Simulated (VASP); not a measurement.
# Si17Ge111 (P1) in VASP: single point with PBEsol

Aim: the single point of Si17Ge111 with PBEsol.

Program: VASP 6.6.1. These are calculated values, not measurements. Logs are shortened: lines on timing, memory, paths and dates and some standing lists are left out, and cuts for length are marked.

## 1. The cell of the first run

The typed cell holds 128 atoms: a = 15.942 Å, b = 15.942 Å, c = 15.942 Å, α = 60.00°, β = 60.00°, γ = 60.00°.

## 2. Single point, PBEsol

The input, INCAR:

```
SYSTEM = Si17Ge111
PREC = Accurate
ENCUT = 520
EDIFF = 1E-6
ISMEAR = -1
SIGMA = 0.05
LREAL = Auto
LASPH = .TRUE.
NELM = 60
ALGO = Normal
ISIF = 2
LWAVE = .FALSE.
LCHARG = .TRUE.
GGA = PS
LELF = .TRUE.
LVHAR = .TRUE.
NBANDS = 881
NCORE = 2
```

The input, KPOINTS:

```
Automatic mesh
0
Gamma
  1 1 1
  0.5 0.5 0.5
```

The input, POSCAR:

```
Si17Ge111
1.0
    0.0000000000     11.2729125726     11.2729125726
   11.2729125726      0.0000000000     11.2729125726
   11.2729125726     11.2729125726      0.0000000000
Ge Si
111 17
Direct
    0.9994950000      0.0001480000      0.0001860000
    0.5009000000      0.0009270000      0.9976690000
    0.9990480000      0.5004650000      0.9997070000
    0.4999230000      0.4990650000      0.0011110000
    0.0006720000      0.4998160000      0.4993770000
    0.2498140000      0.7506110000      0.2497670000
[... 120 lines left out ...]
    0.9991560000      0.7506430000      0.7492180000
    0.5629920000      0.8138670000      0.8120400000
```

Potentials or basis: VASP PAW PBE potentials, release 64 (Ge_d, Si).

On the command line:

```bash
> cat potpaw_PBE.64/Ge_d/POTCAR potpaw_PBE.64/Si/POTCAR > POTCAR
> mpirun -np 8 vasp_std > vasp.out
```

OUTCAR:

```text
SYSTEM = Si17Ge111
   PREC = Accurate
   ENCUT = 520
   EDIFF = 1E-6
   ISMEAR = -1
   LREAL = Auto
   LASPH = .TRUE.
   NELM = 60
   ISIF = 2
   GGA = PS

 ion  position               nearest neighbor table
   1  0.999  0.000  0.000-  72 2.44  48 2.45  98 2.45  13 2.46
   2  0.501  0.001  0.998- 120 2.42  75 2.45  97 2.45  14 2.47
   3  0.999  0.500  1.000-  15 2.45  69 2.45 103 2.45  52 2.45
   4  0.500  0.499  0.001- 100 2.45  54 2.45  70 2.45  18 2.46
   5  0.001  0.500  0.499-  46 2.45  20 2.45  73 2.45 110 2.45
   6  0.250  0.751  0.250-  47 2.45 105 2.45  21 2.46  74 2.47
[... 120 lines left out ...]
 127  0.999  0.751  0.749-  80 2.40 111 2.41  27 2.41  52 2.41
 128  0.563  0.814  0.812-  12 2.40  60 2.40  96 2.41  37 2.41

  LATTYP: Found a face centered cubic cell.
 ALAT       =    22.5458251452

  Lattice vectors:

 A1 = (   0.0000000000,  11.2729125726,  11.2729125726)
 A2 = (  11.2729125726,   0.0000000000,  11.2729125726)
 A3 = (  11.2729125726,  11.2729125726,   0.0000000000)

Analysis of symmetry for initial positions (statically):
=====================================================================
 Subroutine PRICEL returns:
 Original cell was already a primitive cell.

 Routine SETGRP: Setting up the symmetry group for a
 face centered cubic supercell.

 Subroutine GETGRP returns: Found  1 space group operations
 (whereof  1 operations were pure point group operations)
 out of a pool of 48 trial point group operations.

The static configuration has the point symmetry C_1 .

Analysis of symmetry for dynamics (positions and initial velocities):
=====================================================================
 Subroutine PRICEL returns:
 Original cell was already a primitive cell.

 Routine SETGRP: Setting up the symmetry group for a
 face centered cubic supercell.

 Subroutine GETGRP returns: Found  1 space group operations
 (whereof  1 operations were pure point group operations)
 out of a pool of 48 trial point group operations.

The dynamic configuration has the point symmetry C_1 .

 Subroutine INISYM returns: Found  1 space group operations
 (whereof  1 operations are pure point group operations),
 and found     1 'primitive' translations

----------------------------------------------------------------------------------------

                                     Primitive cell

  volume of cell :    2865.0909

  direct lattice vectors                    reciprocal lattice vectors
     0.000000000 11.272912573 11.272912573    -0.044354110  0.044354110  0.044354110
    11.272912573  0.000000000 11.272912573     0.044354110 -0.044354110  0.044354110
    11.272912573 11.272912573  0.000000000     0.044354110  0.044354110 -0.044354110

  length of vectors
    15.942305848 15.942305848 15.942305848     0.076823571  0.076823571  0.076823571

  position of ions in fractional coordinates (direct lattice)
     0.999495000  0.000148000  0.000186000
     0.500900000  0.000927000  0.997669000
     0.999048000  0.500465000  0.999707000
     0.499923000  0.499065000  0.001111000
     0.000672000  0.499816000  0.499377000
     0.249814000  0.750611000  0.249767000
[... 120 lines left out ...]
     0.999156000  0.750643000  0.749218000
     0.562992000  0.813867000  0.812040000

  ion indices of the primitive-cell ions
   primitive index   ion index
                 1           1
                 2           2
                 3           3
                 4           4
                 5           5
                 6           6
[... 85 lines left out ...]
                92          92
                93          93
   k-points           NKPTS =      4   k-points in BZ     NKDIM =      4   number of bands    NBANDS=    884
   number of dos      NEDOS =    301   number of ions     NIONS =    128
   total plane-waves  NPLWV = ******
   dimension x,y,z NGX =   120 NGY =  120 NGZ =  120
   dimension x,y,z NGXF=   240 NGYF=  240 NGZF=  240
   ions per type =             111  17
   NGX,Y,Z   is equivalent  to a cutoff of  12.51, 12.51, 12.51 a.u.
   NGXF,Y,Z  is equivalent  to a cutoff of  25.03, 25.03, 25.03 a.u.
 SYSTEM =  Si17Ge111
   PREC   = accura    normal or accurate (medium, high low for compatibility)
   ISTART =      0    job   : 0-new  1-cont  2-samecut
   ICHARG =      2    charge: 1-file 2-atom 10-const
   ISPIN  =      1    spin polarized calculation?
   LNONCOLLINEAR =      F non collinear calculations
   LSORBIT =      F    spin-orbit coupling
   LASPH  =      T    aspherical Exc in radial PAW
   ENCUT  =  520.0 eV  38.22 Ry    6.18 a.u.  29.64 29.64 29.64*2*pi/ulx,y,z
   NELM   =     60;   NELMIN=  2; NELMDL= -5     # of ELM steps
   EDIFF  = 0.1E-05   stopping-criterion for ELM
   LREAL  =      T    real-space projection
   EDIFFG = 0.1E-04   stopping-criterion for IOM
   NSW    =      0    number of steps for IOM
   IBRION =     -1    ionic relax: 0-MD 1-quasi-New 2-CG
   NFREE  =      0    steps in history (QN), initial steepest desc. (CG)
   ISIF   =      2    stress and relaxation
   ISYM   =      2    0-nonsym 1-usesym 2-fastsym
   POTIM  = 0.5000    time-step for ionic-motion
   TEBEG  =    0.0;   TEEND  =   0.0 temperature during run
   PSTRESS=    0.0 pullay stress
   NELECT =    1622.0000    total number of electrons
   NUPDOWN=      -1.0000    fix difference up-down
   EMIN   =  10.00;   EMAX   =-10.00  energy-range for DOS
   EFERMI =   0.00;   METHOD = LEGACY
   ISMEAR =    -1;   SIGMA  =   0.05  broadening in eV -4-tet -1-fermi 0-gaus
   EFERMI_NEDOS =   21; number of points for ismear=-14 and -15
   IALGO  =     38    algorithm
   IMIX   =      4    mixing-type and parameters
     AMIX     =   0.40;   BMIX     =  1.00
     AMIX_MAG =   1.60;   BMIX_MAG =  1.00
  volume/ion in A,a.u.               =      22.38       151.05
  Fermi-wavevector in a.u.,A,eV,Ry     =   1.354292  2.559241 24.954538  1.834107
  Thomas-Fermi vector in A             =   2.481476
   LORBIT       =      0    0 simple, 1 ext, 2 COOP (PROOUT), +10 PAW based schemes
   GGA     = PS    functional components
   LHFCALC =     F    Hartree Fock is set to
   AEXX    =    0.0000 exact exchange contribution
   IVDW    =     0    specifies the selected vdW correction
   LEPSILON=     F    determine dielectric tensor
   LRPA    =     F    only Hartree local field effects (RPA)
 non-spin polarized calculation
  energy-cutoff  :      520.00
  volume of cell :     2865.09
 maximum number of plane-waves:     77232
 NGX is ok and might be reduce to   120

 number of electron    1622.0000508 magnetization

 Free energy of the ion-electron system (eV)
  ---------------------------------------------------
  ext. energy  EPLUGINS =         0.00000000
  ---------------------------------------------------
  free energy    TOTEN  =      -644.65400652 eV

  energy without entropy =     -644.65061935  energy(sigma->0) =     -644.65231293

 E-fermi :   4.9877     XC(G=0): -10.0423

 val. band max:        4.6425619125   @ k =   0.0000   0.5000   0.0000
 cond. band min:       5.3216865196   @ k =   0.5000   0.5000   0.5000
 fundamental gap:      0.6791246071
 Fermi energy:         4.9876631338

 k-point     1 :       0.5000    0.5000    0.5000
  band No.  band energies     occupation
      1     -19.8058      2.00000
      2     -19.8053      2.00000
      3     -19.8040      2.00000
      4     -19.8037      2.00000
      5     -19.8028      2.00000
      6     -19.8019      2.00000
[... 815 lines left out ...]
    822       6.0879      0.00000
    823       6.1094      0.00000

 k-point     2 :       0.5000    0.0000    0.0000
  band No.  band energies     occupation
      1     -19.8053      2.00000
      2     -19.8049      2.00000
      3     -19.8043      2.00000
      4     -19.8039      2.00000
      5     -19.8025      2.00000
      6     -19.8018      2.00000
[... 815 lines left out ...]
    822       6.1054      0.00000
    823       6.1109      0.00000

 k-point     3 :       0.0000    0.0000    0.5000
  band No.  band energies     occupation
      1     -19.8055      2.00000
      2     -19.8046      2.00000
      3     -19.8045      2.00000
      4     -19.8038      2.00000
      5     -19.8023      2.00000
      6     -19.8014      2.00000
[... 815 lines left out ...]
    822       6.0914      0.00000
    823       6.1055      0.00000

 k-point     4 :       0.0000    0.5000    0.0000
  band No.  band energies     occupation
      1     -19.8058      2.00000
      2     -19.8046      2.00000
      3     -19.8042      2.00000
      4     -19.8034      2.00000
      5     -19.8030      2.00000
      6     -19.8019      2.00000
[... 815 lines left out ...]
    822       6.0942      0.00000
    823       6.1051      0.00000
 [bands above 823 left out]

------------------------ aborting loop because EDIFF is reached ----------------------------------------

  FORCE on cell =-STRESS in cart. coord.  units (eV):
  Direction    XX          YY          ZZ          XY          YZ          ZX
  --------------------------------------------------------------------------------------
  -------------------------------------------------------------------------------------
  Total       -1.3097339     -1.3436382     -1.3342029     -0.9703496     -0.5998069     -0.7502818
  in kB       -0.7324116     -0.7513711     -0.7460949     -0.5426257     -0.3354159     -0.4195624
  external PRESSURE =      -0.7432926 kB  Pullay stress =       0.0000000 kB

 VOLUME and BASIS-vectors are now :
 -----------------------------------------------------------------------------
  energy-cutoff  :      520.00
  volume of cell :     2865.09
      direct lattice vectors                 reciprocal lattice vectors
     0.000000000 11.272912573 11.272912573    -0.044354110  0.044354110  0.044354110
    11.272912573  0.000000000 11.272912573     0.044354110 -0.044354110  0.044354110
    11.272912573 11.272912573  0.000000000     0.044354110  0.044354110 -0.044354110

 POSITION                                       TOTAL-FORCE (eV/Angst)
 -----------------------------------------------------------------------------------
      0.00377     11.26932     11.26889         0.022070      0.013342     -0.005888
     11.25709     16.89324      5.65705         0.006383      0.024459      0.057242
     16.91131     22.53179     16.90388         0.016947      0.013776      0.004197
      5.63844      5.64811     11.26150        -0.008149      0.026819      0.025541
     11.26382      5.63701      5.64196         0.021339      0.008596      0.013337
     11.27717      5.63173     11.27770         0.000041      0.016943      0.023031
[... 120 lines left out ...]
     16.90780     19.70927     19.72533         0.017778      0.035504      0.022980
     18.32871     15.50062     15.52121        -0.012923     -0.021949     -0.029718
 -----------------------------------------------------------------------------------
    total drift:                                0.001759      0.001525     -0.004384

  FREE ENERGIE OF THE ION-ELECTRON SYSTEM (eV)
  ---------------------------------------------------
  free  energy   TOTEN  =      -644.6540065167 eV

  energy  without entropy=     -644.6506193467  energy(sigma->0) =     -644.65231293
```

Run time: 2.1 h. Hardware: 8 MPI ranks of Intel Xeon Platinum 8259CL at 2.50GHz (Skylake/Cascade Lake), shared host; peak memory 1.2 GiB.

Results:

```yaml
Free_energy: -644.6540 eV
Pressure: -0.1 GPa
Largest_force: 0.082 eV/Å
Band_gap_on_the_k_mesh: 0.68 eV
```

Forces in eV/Å, atoms in the order of the input:
```
Ge   0.022  0.013 -0.006
Ge   0.006  0.024  0.057
Ge   0.017  0.014  0.004
Ge  -0.008  0.027  0.026
Ge   0.021  0.009  0.013
Ge   0.000  0.017  0.023
Ge   0.003  0.017  0.009
Ge   0.013  0.028  0.045
Ge   0.011  0.022  0.011
Ge   0.008  0.004  0.033
Ge   0.006  0.002  0.008
Ge   0.020  0.020  0.041
Ge  -0.002 -0.023 -0.027
Ge  -0.061 -0.037 -0.009
Ge  -0.001 -0.021 -0.014
Ge   0.011  0.001 -0.010
Ge  -0.009 -0.019 -0.016
Ge  -0.023  0.000 -0.041
Ge   0.000  0.007 -0.007
Ge  -0.006 -0.015 -0.029
Ge   0.004 -0.043 -0.025
Ge   0.009 -0.022 -0.022
Ge  -0.024 -0.020 -0.014
Ge  -0.019 -0.006 -0.019
Ge  -0.017 -0.016 -0.016
Ge  -0.008 -0.003 -0.005
Ge  -0.030 -0.024 -0.030
Ge  -0.010  0.012  0.017
Ge   0.048  0.033 -0.003
Ge   0.026  0.015  0.010
Ge   0.004  0.022  0.029
Ge   0.017  0.007  0.028
Ge  -0.011  0.008  0.029
Ge   0.012  0.013  0.014
Ge   0.004 -0.016 -0.006
Ge   0.020  0.007  0.012
Ge   0.001  0.018  0.026
Ge   0.009 -0.006  0.017
Ge   0.016 -0.002  0.038
Ge  -0.012  0.034  0.022
Ge   0.012  0.003  0.030
Ge   0.006  0.029  0.017
Ge  -0.018  0.003 -0.025
Ge   0.003 -0.026 -0.048
Ge  -0.018 -0.036 -0.044
Ge  -0.031 -0.015 -0.028
Ge  -0.001 -0.010 -0.025
Ge  -0.018 -0.005 -0.007
Ge  -0.004 -0.025 -0.012
Ge  -0.015 -0.032 -0.026
Ge  -0.002 -0.010 -0.015
Ge  -0.010 -0.038 -0.023
Ge  -0.007 -0.002 -0.021
Ge  -0.005 -0.022 -0.012
Ge  -0.026 -0.005 -0.006
Ge  -0.016  0.016  0.039
Ge  -0.006  0.003  0.051
Ge   0.000  0.011  0.021
Ge   0.010  0.011  0.002
Ge   0.028  0.013  0.040
Ge   0.026  0.010  0.001
Ge   0.020  0.035  0.006
Ge   0.018  0.018  0.026
Ge   0.052  0.019  0.002
Ge   0.031  0.022  0.013
Ge  -0.003  0.025  0.018
Ge   0.023 -0.002  0.017
Ge   0.020  0.024  0.011
Ge  -0.011 -0.010 -0.019
Ge   0.013 -0.003 -0.010
Ge  -0.038 -0.037 -0.016
Ge  -0.012 -0.005 -0.011
Ge  -0.011  0.000 -0.010
Ge   0.002  0.009 -0.007
Ge  -0.017 -0.022 -0.012
Ge   0.003 -0.014 -0.018
Ge  -0.016 -0.002 -0.027
Ge   0.005 -0.022 -0.025
Ge  -0.002 -0.028 -0.042
Ge  -0.021 -0.041 -0.046
Ge  -0.008 -0.015 -0.008
Ge  -0.013 -0.030 -0.016
Ge  -0.025 -0.011 -0.039
Ge   0.002  0.011  0.018
Ge   0.011  0.002  0.028
Ge   0.027  0.030  0.019
Ge  -0.002  0.017  0.030
Ge  -0.011  0.009  0.032
Ge   0.030  0.026  0.006
Ge   0.033 -0.003  0.023
Ge   0.011  0.007  0.013
Ge  -0.004  0.011  0.022
Ge   0.005  0.048  0.024
Ge   0.022  0.032  0.024
Ge   0.013  0.011  0.012
Ge  -0.002  0.006 -0.005
Ge   0.013 -0.016 -0.047
Ge   0.004  0.006 -0.004
Ge  -0.015 -0.022 -0.027
Ge  -0.017 -0.019 -0.048
Ge  -0.037 -0.021  0.005
Ge  -0.020 -0.031 -0.006
Ge  -0.009  0.005 -0.001
Ge  -0.030 -0.021 -0.021
Ge  -0.015 -0.043 -0.023
Ge  -0.004 -0.001 -0.027
Ge   0.009 -0.016 -0.021
Ge  -0.033  0.003 -0.021
Ge  -0.035 -0.003 -0.037
Ge  -0.018 -0.019 -0.012
Ge   0.004  0.002 -0.006
Si   0.020  0.010  0.033
Si   0.043  0.044  0.053
Si   0.006  0.003 -0.009
Si   0.016  0.023  0.020
Si   0.007 -0.008  0.002
Si   0.003  0.044  0.021
Si  -0.042 -0.055 -0.043
Si  -0.006 -0.024 -0.031
Si  -0.032 -0.011 -0.014
Si  -0.004 -0.009  0.023
Si   0.031  0.019  0.044
Si   0.005  0.025  0.022
Si   0.002 -0.005 -0.028
Si   0.015  0.025  0.018
Si   0.015  0.017  0.039
Si   0.018  0.036  0.023
Si  -0.013 -0.022 -0.030
```

Caveat: the PAW data sets were made with another functional, which shifts forces and pressure a little; a shifted mesh leaves out Γ, where band edges can lie. A k mesh can miss the band edges.
